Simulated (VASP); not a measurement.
Input of a VASP 6.6.1 run:

File POSCAR:

```
Nb
1.0
   -3.4950126564      3.4989398900      1.3715102949
    3.4989398900     -3.4950126564      1.3715102949
    1.9124229824      1.9124229824     -1.3643175594
Nb
2
Direct
    0.0001219694      0.9998780306      1.0000000000
    0.7498780306      0.2501219694      0.5000000000
```

INCAR.step1

```
  PREC = Accurate
  ENCUT = 520
  ISMEAR = -1
  SIGMA = 0.1
  LREAL = False
  LASPH = True
  NELM = 60
  NBANDS = 20
  GGA = PE
  ALGO = Normal
  EDIFF = 1E-4
  LWAVE = True
  LCHARG = False
```

File INCAR.step2:

```
  PREC = Accurate
  ENCUT = 520
  EDIFF = 1E-7
  ISMEAR = -1
  SIGMA = 0.1
  LREAL = False
  LASPH = True
  NELM = 60
  ALGO = Normal
  ISIF = 2
  LWAVE = False
  LCHARG = False
  METAGGA = R2SCAN
  LMIXTAU = True
  NBANDS = 20
  ISTART = 1
```

Contents of KPOINTS:

```
Automatic mesh
0
Gamma
  15 15 13
```

Potentials or basis: VASP PAW PBE potentials, release 64 (Nb_sv).

Run with:

```bash
$ cat potpaw_PBE.64/Nb_sv/POTCAR > POTCAR
$ cp INCAR.step1 INCAR
$ mpirun -np 1 vasp_std > vasp.out
$ cp INCAR.step2 INCAR
$ mpirun -np 1 vasp_std > vasp.out
```

(1) What does it give for the largest force?

(2) What does it give for the band gap on the k mesh?

(3) What does it give for the pressure?

Answers

(1) 0.014 eV/Å.

(2) zero (bands 13 and 14 overlap by 2.69 eV).

(3) -0.1 GPa.

Caveat: the PAW data sets were made with another functional, which shifts forces and pressure a little.

Run time: the r2SCAN single point behind this (2 atoms in its input) took 66 min of wall time on one MPI rank of Intel Xeon 8259CL. The host was shared, so the time is rough.
